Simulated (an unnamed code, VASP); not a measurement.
## Sc2GeTe2 in VASP and in the unnamed code

```
Sc Ge Te
1.0
     5.05103    0.00000    0.00000
     0.00000    5.05103    0.00000
     0.00000    0.00000    8.29180
Sc Ge Te
2 1 2
Direct
  0.00000 0.00000 0.18725
  0.00000 0.00000 0.81275
  0.00000 0.00000 0.50000
  0.00000 0.50000 0.00000
  0.50000 0.00000 0.00000
```

Alike in both runs: functional PBE; k mesh 4 × 4 × 2; occupations gaussian, width 0.1 eV; no spin polarisation.

The unnamed code relaxed the structure, and its values are those at the end. VASP's run is a single point on that final structure, the one shown.

|  | VASP | unnamed code |
| --- | --- | --- |
| version | VASP 6.6.1 | unnamed code |
| potentials or method | VASP PAW PBE potentials, release 64 (Sc_sv, Ge_d, Te) | scalar-relativistic, plane waves, PAW |
| plane-wave cutoff (eV) | 520 | 420 |
| valence electrons in the cell | 48 | 68 |

The unnamed code gave:

* gap on the k mesh at the Fermi level (eV): none
* pressure (GPa): 0.1
* rms of the force components (eV/Å): 0.010

Question: Estimate VASP's values.

Answer: gap on the k mesh at the Fermi level (eV): none; pressure (GPa): 0.1; rms of the force components (eV/Å): 0.012.

A gap of «none» marks a metal or a gap that the smearing closes. The functional is the same, so the differences come from potentials, cutoffs and numerics. VASP's potentials hold 48 valence electrons a cell and the unnamed code's 68, so a difference there can come from the potentials and not from the codes.

The k mesh is coarse, so the values compare programs but aren't converged. Neither program's run includes spin-orbit coupling.

Run times:

- unnamed code: 203 s of wall time on 1 thread of an Intel Xeon at 2.5 GHz (Skylake/Cascade Lake), started by `dft run input.yaml --threads 1 --pin off --max-ram 2560MiB --backend cpu --events-out ev --progress --plain --runs-dir out`.

Each time is that of a single run on a host shared with other jobs, which can slow it. The unnamed code's time covers its whole relaxation, of 10 steps. The unnamed code was a development build. These times show the scale of the cost.
